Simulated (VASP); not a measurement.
Crystal: Mn.

```
CELL_PARAMETERS angstrom
-1.54050 1.54050 1.54050
1.54050 -1.54050 1.54050
1.54050 1.54050 -1.54050
ATOMIC_POSITIONS crystal
Mn 0.00000 0.00000 0.00000
```

This isn't the form of Mn at room conditions, which is a 58-atom cubic cell.

Base run:

- Program: VASP 6.6.1
- Functional: revPBE
- Potentials or basis: VASP PAW PBE potentials, release 64 (Mn_pv)
- Cutoff: 500 eV
- k mesh: 10 × 10 × 10
- Occupations: fermi-dirac, width 0.1 eV
- Spin: collinear spin, ferromagnetic start
- Starting moments: [2.8] μB

Its results: pressure -6.7 GPa; net moment 3.05 μB per cell; site moments Mn +2.99 μB.

The run is repeated on the same cell with these changes: functional from revPBE to RPBE. What comes out?

Pressure -3.4 GPa; net moment 3.16 μB per cell; site moments Mn +3.09 μB.

Caveats: the cell stands under tension; the PAW data sets were made with another functional, which shifts forces and pressure a little.

Wall time of the runs: revPBE single point, 30 s; RPBE single point, 30 s. They ran on one MPI rank of AMD EPYC 7R13 (Zen 3). Launch command: `mpirun -np 1 vasp_std > vasp.out`. The times give a sense of scale, and aren't a controlled comparison. The hosts were shared, so the times are rough.
